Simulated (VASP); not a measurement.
Write the native input for VASP 6.6.1 that does the following.

```
Task                   : single point
Functional             : PBE
Potentials or basis    : VASP PAW PBE potentials, release 64 (V_sv, Br)
Cutoff                 : 520 eV
k mesh                 : 6 × 6 × 6
Occupations            : gaussian, width 0.1 eV
Spin                   : no spin polarisation
Dipole correction      : no
Further INCAR settings : ALGO = Normal; EDIFF = 1e-06; NBANDS = 24
```

The structure of V2Br lies in POSCAR:

```
V2Br
1.0
    4.3742101924      0.0000000000      0.0000000000
   -2.1871050962      3.7881771481      0.0000000000
    0.0000000000      0.0000000000      2.9246894273
V Br
2 1
Direct
    0.3333333333      0.6666666667      0.5000000000
    0.6666666667      0.3333333333      0.5000000000
    0.0000000000      0.0000000000      0.0000000000
```

These files were run (other wordings do the same):

INCAR

```
ALGO = Normal
EDIFF = 1E-6
ENCUT = 520
GGA = PE
ISIF = 2
ISMEAR = 0
LASPH = True
LCHARG = False
LREAL = False
LWAVE = False
NBANDS = 24
NELM = 80
PREC = Accurate
SIGMA = 0.1
```

KPOINTS

```
k-points
0
Gamma
  6 6 6
```

Potentials or basis: VASP PAW PBE potentials, release 64 (V_sv, Br).

Command:

```sh
$ cat potpaw_PBE.64/V_sv/POTCAR potpaw_PBE.64/Br/POTCAR > POTCAR
$ mpirun -np 1 vasp_std > vasp.out
```

It gave:

```yaml
Pressure: 0.1 GPa
Band_gap_on_the_k_mesh: zero (an odd number of electrons rules out a gap without spin polarisation)
```

Caveat: the run has no spin polarisation.

Wall time 27 s on 1 thread of Intel Xeon 8259CL (shared host), peak memory 0.19 GiB.
